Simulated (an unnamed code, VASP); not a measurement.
This is a calculation of SnTe for VASP 6.6.1.

Contents of POSCAR:

```
SnTe
1.0
    0.0000000000      3.6586665285      3.6586665285
    3.6586665285      0.0000000000      3.6586665285
    3.6586665285      3.6586665285      0.0000000000
Te Sn
1 1
Direct
    0.2500000000      0.2500000000      0.2500000000
    0.0000000000      0.0000000000      0.0000000000
```

Contents of INCAR.step1:

```
  ALGO = Normal
  EDIFF = 1E-5
  ENCUT = 520
  GGA = PE
  ISIF = 2
  ISMEAR = -1
  LASPH = True
  LCHARG = False
  LREAL = False
  LWAVE = True
  NBANDS = 17
  NELM = 60
  PREC = Accurate
  SIGMA = 0.05
```

The input INCAR.step2:

```
  ALGO = Normal
  EDIFF = 1E-7
  ENCUT = 520
  GGA = PE
  HFSCREEN = 0.2079
  ISIF = 2
  ISMEAR = -1
  ISTART = 1
  LASPH = True
  LCHARG = False
  LHFCALC = True
  LREAL = False
  LWAVE = False
  NBANDS = 17
  NELM = 60
  PREC = Accurate
  PRECFOCK = Normal
  SIGMA = 0.05
```

File KPOINTS:

```
k-points
0
Gamma
  4 4 4
```

Potentials or basis: VASP PAW PBE potentials, release 64 (Te, Sn_d).

Command:

```console
$ cat potpaw_PBE.64/Te/POTCAR potpaw_PBE.64/Sn_d/POTCAR > POTCAR
$ cp INCAR.step1 INCAR
$ mpirun -np 1 vasp_std > vasp.out
$ cp INCAR.step2 INCAR
$ mpirun -np 1 vasp_std > vasp.out
```

Problem. Translate it to the unnamed code. Potentials there: unnamed-code PAW.

Solution. As run (the cutoff follows the program's own potentials):

input

```
crystal:
  lattice:
    - [0.0, 3.6586665285, 3.6586665285]
    - [3.6586665285, 0.0, 3.6586665285]
    - [3.6586665285, 3.6586665285, 0.0]
  atoms:
    - { symbol: Te, position: [0.25, 0.25, 0.25] }
    - { symbol: Sn, position: [0.0, 0.0, 0.0] }
hamiltonian:
  xc: hse06
  pseudopotentials: { kind: paw }
kpoints:
  mp_grid: { grid: [4, 4, 4] }
scf:
  occupations: { method: fermi_dirac, width: 0.05 }
output:
  forces: true
  stress: true
  eigenvalues: true
```

Both were run:

|  | VASP | unnamed code | unnamed code less VASP |
| --- | --- | --- | --- |
| gap on the k mesh at the Fermi level (eV) | 0.49 | 0.51 | +0.013 |
| least direct gap on the mesh (eV) | 1.19 | 1.21 | +0.015 |
| pressure (GPa) | -1.6 | -1.5 | +0.12 |

With one functional, cell and mesh, what is left measures potentials, basis and numerics. VASP's potentials hold 20 valence electrons a cell and the unnamed code's 30, so a difference there can come from the potentials and not from the codes.

Spin-orbit coupling is off throughout.

Time and hardware:

- unnamed code: 11 s of wall time on 1 NVIDIA H100 GPU, with 2 threads of an AMD EPYC 7R13 (Zen 3).

Each time is that of a single run on a host shared with other jobs, which can slow it. A run may also have computed things that aren't shown. The unnamed code was a development build.
